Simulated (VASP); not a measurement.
# AlN (F-43m) in VASP: notebook

Runs on AlN. Level: PBE. Tasks: single point, relaxation of cell and atoms.

All numbers are computed with VASP 6.6.1; they aren't measurements. Logs are shortened: lines on timing, memory, paths and dates and some standing lists are left out, and cuts for length are marked.

## Step 1: The cell of the first run

It takes space group F-43m (No. 216, cubic). Conventional cell: a = 4.403 Å, b = 4.403 Å, c = 4.403 Å, α = 90.00°, β = 90.00°, γ = 90.00°. Al (site symmetry -43m) has 4 N at 1.91 Å within 2.5 Å. Within 2.5 Å of N (site symmetry -43m) lie 4 Al at 1.91 Å.

## Step 2: Single point, PBE

Contents of INCAR:

```
SYSTEM = AlN
PREC = Accurate ; ENCUT = 600
EDIFF = 1E-6 ; ISMEAR = 0
SIGMA = 0.02 ; LREAL = .False.
LASPH = .True. ; NELM = 120
ALGO = Normal ; ISIF = 2
LWAVE = .False. ; LCHARG = .False.
GGA = PE ; NBANDS = 11
GGA_COMPAT = .False.
```

Contents of KPOINTS:

```
regular mesh
0
Gamma
  10 10 10
  0 0 0
```

Contents of POSCAR:

```
AlN
1.0
    0.0000000000      2.2016237869      2.2016237869
    2.2016237869      0.0000000000      2.2016237869
    2.2016237869      2.2016237869      0.0000000000
Al N
1 1
Direct
    0.0000000000      0.0000000000      0.0000000000
    0.2500000000      0.2500000000      0.2500000000
```

Potentials or basis: VASP PAW PBE potentials, release 64 (Al, N).

Launch:

```
$ cat potpaw_PBE.64/Al/POTCAR potpaw_PBE.64/N/POTCAR > POTCAR
$ mpirun -np 1 vasp_std > vasp.out
```

OUTCAR:

```text
SYSTEM = AlN
   PREC = Accurate
   ENCUT = 600
   EDIFF = 1E-6
   ISMEAR = 0
   LREAL = .False.
   LASPH = .True.
   NELM = 120
   ISIF = 2
   GGA = PE

 ion  position               nearest neighbor table
   1  0.000  0.000  0.000-   2 1.91   2 1.91   2 1.91   2 1.91
   2  0.250  0.250  0.250-   1 1.91   1 1.91   1 1.91   1 1.91

  LATTYP: Found a face centered cubic cell.
 ALAT       =     4.4032475738

  Lattice vectors:

 A1 = (   0.0000000000,   2.2016237869,   2.2016237869)
 A2 = (   2.2016237869,   0.0000000000,   2.2016237869)
 A3 = (   2.2016237869,   2.2016237869,   0.0000000000)

Analysis of symmetry for initial positions (statically):
=====================================================================
 Subroutine PRICEL returns:
 Original cell was already a primitive cell.

 Routine SETGRP: Setting up the symmetry group for a
 face centered cubic supercell.

 Subroutine GETGRP returns: Found 24 space group operations
 (whereof 24 operations were pure point group operations)
 out of a pool of 48 trial point group operations.

The static configuration has the point symmetry T_d .

Analysis of symmetry for dynamics (positions and initial velocities):
=====================================================================
 Subroutine PRICEL returns:
 Original cell was already a primitive cell.

 Routine SETGRP: Setting up the symmetry group for a
 face centered cubic supercell.

 Subroutine GETGRP returns: Found 24 space group operations
 (whereof 24 operations were pure point group operations)
 out of a pool of 48 trial point group operations.

The dynamic configuration has the point symmetry T_d .

 Subroutine INISYM returns: Found 24 space group operations
 (whereof 24 operations are pure point group operations),
 and found     1 'primitive' translations

----------------------------------------------------------------------------------------

                                     Primitive cell

  volume of cell :      21.3432

  direct lattice vectors                    reciprocal lattice vectors
     0.000000000  2.201623787  2.201623787    -0.227105104  0.227105104  0.227105104
     2.201623787  0.000000000  2.201623787     0.227105104 -0.227105104  0.227105104
     2.201623787  2.201623787  0.000000000     0.227105104  0.227105104 -0.227105104

  length of vectors
     3.113566219  3.113566219  3.113566219     0.393357579  0.393357579  0.393357579

  position of ions in fractional coordinates (direct lattice)
     0.000000000  0.000000000  0.000000000
     0.250000000  0.250000000  0.250000000

  ion indices of the primitive-cell ions
   primitive index   ion index
                 1           1
                 2           2

----------------------------------------------------------------------------------------

 KPOINTS: regular mesh

Automatic generation of k-mesh.
 Grid dimensions read from file:
 generate k-points for:   10   10   10

 Generating k-lattice:

  Cartesian coordinates                     Fractional coordinates (reciprocal lattice)
    -0.022710510  0.022710510  0.022710510     0.100000000  0.000000000  0.000000000
     0.022710510 -0.022710510  0.022710510     0.000000000  0.100000000  0.000000000
     0.022710510  0.022710510 -0.022710510     0.000000000  0.000000000  0.100000000

  Length of vectors
     0.039335758  0.039335758  0.039335758

  Shift w.r.t. Gamma in fractional coordinates (k-lattice)
     0.000000000  0.000000000  0.000000000

 Subroutine IBZKPT returns following result:
 ===========================================

 Found     47 irreducible k-points:

 Following reciprocal coordinates:
            Coordinates               Weight
  0.000000  0.000000  0.000000      1.000000
  0.100000  0.000000  0.000000      8.000000
  0.200000  0.000000  0.000000      8.000000
  0.300000  0.000000  0.000000      8.000000
  0.400000  0.000000  0.000000      8.000000
  0.500000  0.000000  0.000000      4.000000
[... 16 lines left out ...]
  0.300000  0.300000  0.000000      6.000000
  0.400000  0.300000  0.000000     24.000000
 [... further k-points ...]
   k-points           NKPTS =     47   k-points in BZ     NKDIM =     47   number of bands    NBANDS=     11
   number of dos      NEDOS =    301   number of ions     NIONS =      2
   total plane-waves  NPLWV =  21952
   dimension x,y,z NGX =    28 NGY =   28 NGZ =   28
   dimension x,y,z NGXF=    56 NGYF=   56 NGZF=   56
   ions per type =               1   1
   NGX,Y,Z   is equivalent  to a cutoff of  14.95, 14.95, 14.95 a.u.
   NGXF,Y,Z  is equivalent  to a cutoff of  29.90, 29.90, 29.90 a.u.
 SYSTEM =  AlN
   PREC   = accura    normal or accurate (medium, high low for compatibility)
   ISTART =      0    job   : 0-new  1-cont  2-samecut
   ICHARG =      2    charge: 1-file 2-atom 10-const
   ISPIN  =      1    spin polarized calculation?
   LNONCOLLINEAR =      F non collinear calculations
   LSORBIT =      F    spin-orbit coupling
   LASPH  =      T    aspherical Exc in radial PAW
   ENCUT  =  600.0 eV  44.10 Ry    6.64 a.u.   6.22  6.22  6.22*2*pi/ulx,y,z
   NELM   =    120;   NELMIN=  2; NELMDL= -5     # of ELM steps
   EDIFF  = 0.1E-05   stopping-criterion for ELM
   LREAL  =      F    real-space projection
[... 7 lines left out ...]
   TEBEG  =    0.0;   TEEND  =   0.0 temperature during run
   PSTRESS=    0.0 pullay stress
   NELECT =       8.0000    total number of electrons
   NUPDOWN=      -1.0000    fix difference up-down
   EMIN   =  10.00;   EMAX   =-10.00  energy-range for DOS
   EFERMI =   0.00;   METHOD = LEGACY
   ISMEAR =     0;   SIGMA  =   0.02  broadening in eV -4-tet -1-fermi 0-gaus
   EFERMI_NEDOS =   21; number of points for ismear=-14 and -15
   IALGO  =     38    algorithm
   IMIX   =      4    mixing-type and parameters
     AMIX     =   0.40;   BMIX     =  1.00
     AMIX_MAG =   1.60;   BMIX_MAG =  1.00
  volume/ion in A,a.u.               =      10.67        72.02
  Fermi-wavevector in a.u.,A,eV,Ry     =   1.180371  2.230577 18.956654  1.393275
  Thomas-Fermi vector in A             =   2.316664
   LORBIT       =      0    0 simple, 1 ext, 2 COOP (PROOUT), +10 PAW based schemes
   GGA     = PE    functional components
   LHFCALC =     F    Hartree Fock is set to
   AEXX    =    0.0000 exact exchange contribution
   IVDW    =     0    specifies the selected vdW correction
   LEPSILON=     F    determine dielectric tensor
   LRPA    =     F    only Hartree local field effects (RPA)
 non-spin polarized calculation
 Gauss-broadening in eV      SIGMA  =   0.02
  energy-cutoff  :      600.00
  volume of cell :       21.34
 maximum number of plane-waves:       728
 NGX is ok and might be reduce to    28
   NGX = 13   NGY = 13   NGZ = 13

 number of electron       8.0000000 magnetization

 Free energy of the ion-electron system (eV)
  ---------------------------------------------------
  ext. energy  EPLUGINS =         0.00000000
  ---------------------------------------------------
  free energy    TOTEN  =       -14.84891836 eV

  energy without entropy =      -14.84891836  energy(sigma->0) =      -14.84891836

 E-fermi :   5.9278     XC(G=0): -10.8290

 val. band max:        5.7444709491   @ k =   0.0000   0.0000   0.0000
 cond. band min:       9.0495495416   @ k =   0.5000   0.5000   0.0000
 fundamental gap:      3.3050785924
 Fermi energy:         5.9277781316

 k-point     1 :       0.0000    0.0000    0.0000
  band No.  band energies     occupation
      1      -9.0985      2.00000
      2       5.7445      2.00000
      3       5.7445      2.00000
      4       5.7445      2.00000
      5       9.7285      0.00000
      6      18.0677      0.00000
      7      18.0677      0.00000
      8      18.0677      0.00000
      9      23.2405      0.00000
     10      23.2405      0.00000
     11      24.5959      0.00000

 k-point     2 :       0.1000    0.0000    0.0000
  band No.  band energies     occupation
      1      -8.9562      2.00000
      2       4.9334      2.00000
      3       5.6931      2.00000
      4       5.6931      2.00000
      5      10.3959      0.00000
      6      17.6805      0.00000
      7      18.1986      0.00000
      8      18.1986      0.00000
      9      22.0027      0.00000
     10      22.0027      0.00000
     11      23.8185      0.00000

 k-point     3 :       0.2000    0.0000    0.0000
  band No.  band energies     occupation
      1      -8.5520      2.00000
      2       3.3490      2.00000
      3       5.5651      2.00000
      4       5.5651      2.00000
      5      11.5210      0.00000
      6      16.8882      0.00000
      7      18.1483      0.00000
      8      18.1483      0.00000
      9      21.4625      0.00000
     10      21.4625      0.00000
     11      22.9421      0.00000

 k-point     4 :       0.3000    0.0000    0.0000
  band No.  band energies     occupation
      1      -7.9665      2.00000
      2       1.7362      2.00000
      3       5.4184      2.00000
      4       5.4184      2.00000
      5      12.3618      0.00000
      6      16.1496      0.00000
      7      17.5284      0.00000
      8      17.5284      0.00000
      9      22.4725      0.00000
     10      22.4725      0.00000
     11      22.7236      0.00000
[... 239 lines left out ...]
 k-point    22 :      -0.2000    0.2000    0.0000
  band No.  band energies     occupation
      1      -7.7742      2.00000
      2       2.0299      2.00000
      3       4.0804      2.00000
      4       5.4896      2.00000
      5      13.1228      0.00000
      6      15.5191      0.00000
      7      16.9218      0.00000
      8      18.0677      0.00000
      9      20.5184      0.00000
     10      23.8859      0.00000
     11      26.8194      0.00000

 k-point    23 :       0.3000    0.3000    0.0000
  band No.  band energies     occupation
      1      -7.6023      2.00000
      2       2.2609      2.00000
      3       4.5234      2.00000
      4       4.5234      2.00000
      5      10.9966      0.00000
      6      15.2758      0.00000
      7      17.3753      0.00000
      8      19.9726      0.00000
      9      19.9726      0.00000
     10      25.8914      0.00000
     11      29.1056      0.00000

 k-point    24 :       0.4000    0.3000    0.0000
  band No.  band energies     occupation
      1      -7.1566      2.00000
      2       1.6444      2.00000
      3       4.0687      2.00000
      4       4.3617      2.00000
      5      10.6063      0.00000
      6      15.1162      0.00000
      7      17.7141      0.00000
      8      20.0688      0.00000
      9      20.5603      0.00000
     10      26.7815      0.00000
     11      28.8923      0.00000

 [... further k-points ...]
[... 5 lines left out ...]
  --------------------------------------------------------------------------------------
  -------------------------------------------------------------------------------------
  Total       -0.0557713     -0.0557713     -0.0557713     -0.0000000      0.0000000      0.0000000
  in kB       -4.1866042     -4.1866042     -4.1866042     -0.0000000      0.0000000      0.0000000
  external PRESSURE =      -4.1866042 kB  Pullay stress =       0.0000000 kB

 VOLUME and BASIS-vectors are now :
 -----------------------------------------------------------------------------
  energy-cutoff  :      600.00
  volume of cell :       21.34
      direct lattice vectors                 reciprocal lattice vectors
     0.000000000  2.201623787  2.201623787    -0.227105104  0.227105104  0.227105104
     2.201623787  0.000000000  2.201623787     0.227105104 -0.227105104  0.227105104
     2.201623787  2.201623787  0.000000000     0.227105104  0.227105104 -0.227105104

 POSITION                                       TOTAL-FORCE (eV/Angst)
 -----------------------------------------------------------------------------------
      0.00000      0.00000      0.00000        -0.000000     -0.000000     -0.000000
      1.10081      1.10081      1.10081         0.000000      0.000000      0.000000
 -----------------------------------------------------------------------------------
    total drift:                                0.000000      0.000000      0.000000

  FREE ENERGIE OF THE ION-ELECTRON SYSTEM (eV)
  ---------------------------------------------------
  free  energy   TOTEN  =       -14.8489183566 eV

  energy  without entropy=      -14.8489183566  energy(sigma->0) =      -14.84891836
```

Wall time 11 s (1 thread of AMD EPYC 9R14 (Zen 4), shared host); peak memory 0.12 GiB.

Results:

```
Free energy            : -14.8489 eV
Pressure               : -0.4 GPa
Band gap on the k mesh : 3.31 eV, indirect (least direct gap 3.98 eV)
```

A k mesh can miss the band edges. As with any semilocal functional, this PBE gap is likely too small.

## Step 3: Single point, PBE

Contents of INCAR:

```
SYSTEM = AlN
  PREC = Accurate
  ENCUT = 600
  EDIFF = 1E-6
  ISMEAR = -1
  SIGMA = 0.02
  LREAL = .FALSE.
  LASPH = .TRUE.
  NELM = 120
  ALGO = Normal
  ISIF = 2
  LWAVE = .FALSE.
  LCHARG = .FALSE.
  GGA = PE
  NBANDS = 11
  GGA_COMPAT = .FALSE.
```

Contents of KPOINTS:

```
Automatic mesh
0
G
  10 10 10
  0 0 0
```

POSCAR is that of step 2.

Potentials or basis: VASP PAW PBE potentials, release 64 (Al, N).

Launch:

```
$ cat potpaw_PBE.64/Al/POTCAR potpaw_PBE.64/N/POTCAR > POTCAR
$ mpirun -np 1 vasp_std > vasp.out
```

Run time: 10 s. Hardware: 1 thread of AMD EPYC 9R14 (Zen 4), shared host; peak memory 0.12 GiB.

Results (log left out):

```
Free energy            : -14.8489 eV
Pressure               : -0.4 GPa
Band gap on the k mesh : 3.31 eV, indirect (least direct gap 3.98 eV)
```

Levels at points of the mesh, in eV from the valence-band top:
```csv
k point,band 2,band 3,band 4,band 5,band 6,band 7
"(0.00, 0.00, 0.00)",0.00,0.00,0.00,3.98,12.32,12.32
"(0.50, 0.00, 0.00)",-5.75,-0.48,-0.48,7.16,9.70,11.00
"(0.50, 0.50, 0.00)",-4.83,-1.75,-1.75,3.30,8.47,13.64
```

## Step 4: Single point, PBE

Contents of INCAR:

```
ALGO = Normal
EDIFF = 1E-6
ENCUT = 600
GGA = PE
GGA_COMPAT = False
ISIF = 2
ISMEAR = 0
LASPH = True
LCHARG = False
LREAL = False
LWAVE = False
NBANDS = 11
NELM = 120
PREC = Accurate
SIGMA = 0.02
```

Contents of KPOINTS:

```
k-points
0
Gamma
  10 10 10
```

POSCAR is that of step 3.

Launch:

```
$ cat potpaw_PBE.64/Al/POTCAR potpaw_PBE.64/N/POTCAR > POTCAR
$ mpirun -np 1 vasp_std > vasp.out
```

It took 11 s on 1 thread of AMD EPYC 9R14 (Zen 4), shared host; peak memory 0.12 GiB.

Results (log left out):

| Item | Value |
| --- | --- |
| Free energy | -14.8489 eV |
| Pressure | -0.4 GPa |
| Band gap on the k mesh | 3.31 eV, indirect (least direct gap 3.98 eV) |

Levels at points of the mesh, in eV from the valence-band top:
| k point | band 1 | band 2 | band 3 | band 4 | band 5 | band 6 | band 7 | band 8 | band 9 |
| --- | --- | --- | --- | --- | --- | --- | --- | --- | --- |
| (0.00, 0.00, 0.00) | -14.84 | 0.00 | 0.00 | 0.00 | 3.98 | 12.32 | 12.32 | 12.32 | 17.50 |
| (0.50, 0.00, 0.00) | -12.87 | -5.75 | -0.48 | -0.48 | 7.16 | 9.70 | 11.00 | 11.00 | 17.67 |
| (0.50, 0.50, 0.00) | -12.25 | -4.83 | -1.75 | -1.75 | 3.30 | 8.47 | 13.64 | 15.43 | 15.43 |

A k mesh can miss the band edges. As with any semilocal functional, this PBE gap is likely too small.

## Step 5: Relaxation of cell and atoms, PBE

This run uses another cell than the first one, of 13.18 Å³/atom, 1.235 times its volume.

Contents of INCAR:

```
SYSTEM = AlN
  PREC = Accurate
  ENCUT = 600
  EDIFF = 1E-7
  ISMEAR = 0
  SIGMA = 0.1
  LREAL = .FALSE.
  LASPH = .TRUE.
  NELM = 120
  ALGO = Normal
  ISIF = 3
  LWAVE = .FALSE.
  LCHARG = .FALSE.
  GGA = PE
  IBRION = 2
  NSW = 80
  EDIFFG = -0.05
  GGA_COMPAT = .FALSE.
  NELMIN = 4
```

Contents of KPOINTS:

```
Automatic mesh
0
G
  8 8 8
  0 0 0
```

Contents of POSCAR:

```
AlN
1.0
    0.0000000000      2.3618534812      2.3618534812
    2.3618534812      0.0000000000      2.3618534812
    2.3618534812      2.3618534812      0.0000000000
Al N
1 1
Direct
    0.0000000000      0.0000000000      0.0000000000
    0.2500000000      0.2500000000      0.2500000000
```

Launch:

```
$ cat potpaw_PBE.64/Al/POTCAR potpaw_PBE.64/N/POTCAR > POTCAR
$ mpirun -np 1 vasp_std > vasp.out
```

Run time: 14 s. Hardware: 1 thread of AMD EPYC 9R14 (Zen 4), shared host; peak memory 0.12 GiB.

The run converged. Its results:

```yaml
Free_energy: -14.8555 eV
Relaxed_volume: 10.67 Å³/atom
Relaxed_cell: a = 3.114 Å, b = 3.114 Å, c = 3.114 Å, α = 60.00°, β = 60.00°, γ = 60.00°
Space_group_after_relaxing_to_0.05_Å: F-43m (No. 216)
Energy_gained_by_relaxing: 254.5 meV/atom
Ionic_steps: 3
Pressure_after_relaxing: -0.4 GPa
Band_gap_on_the_k_mesh: 3.31 eV, indirect (least direct gap 3.98 eV)
```

The path:
| step | energy change (eV) | largest force (eV/Å) | pressure (GPa) | volume (Å³) |
| --- | --- | --- | --- | --- |
| 1 | 0.0000 | 0.0000 | -26.95 | 26.35 |
| 2 | -0.2845 | 0.0000 | 31.59 | 18.77 |
| 3 | -0.5091 | 0.0000 | -0.43 | 21.35 |

Final structure:
```cif
data_structure
_symmetry_space_group_name_H-M 'P 1'
_symmetry_Int_Tables_number 1
_cell_length_a 3.1137
_cell_length_b 3.1137
_cell_length_c 3.1137
_cell_angle_alpha 60.000
_cell_angle_beta 60.000
_cell_angle_gamma 60.000
_cell_volume 21.35
loop_
_atom_site_label
_atom_site_type_symbol
_atom_site_fract_x
_atom_site_fract_y
_atom_site_fract_z
_atom_site_occupancy
Al1 Al 0.00000 0.00000 0.00000 1
N1 N 0.25000 0.25000 0.25000 1
```

Levels at points of the mesh, in eV from the valence-band top:
```csv
k point,band 1,band 2,band 3,band 4,band 5,band 6,band 7,band 8
"(0.00, 0.00, 0.00)",-14.84,0.00,0.00,0.00,3.98,12.32,12.32,12.32
"(0.50, 0.00, 0.00)",-12.86,-5.75,-0.48,-0.48,7.16,9.70,10.99,10.99
"(0.50, 0.50, 0.00)",-12.25,-4.83,-1.75,-1.75,3.31,8.47,13.64,15.43
```

Caveat: the volume moved by over 15 % at a fixed basis, so the end points are rough.

## Step 6: Overview

| task | cell | k mesh | smearing | gap on the mesh (eV) | pressure (GPa) |
| --- | --- | --- | --- | --- | --- |
| single point | a = 3.114 Å, angles 60.0°, 2 atoms | 10 × 10 × 10 | gaussian 0.02 eV | 3.31 | -0.4 |
| single point | a = 3.114 Å, angles 60.0°, 2 atoms | 10 × 10 × 10 | fermi-dirac 0.02 eV | 3.31 | -0.4 |
| relaxation of cell and atoms | relaxed from a = 3.340 Å, angles 60.0°, 2 atoms | 8 × 8 × 8 | gaussian 0.1 eV | 3.31 | -0.4 |

Alike in all rows: level PBE; potentials or basis VASP PAW PBE potentials, release 64 (Al, N); no spin polarisation; cutoff (eV) 600.

Caveats: the volume moved by over 15 % at a fixed basis, so the end points are rough (some runs).

Total energies depend on the potentials used, so only differences within one code and one set of settings carry meaning.
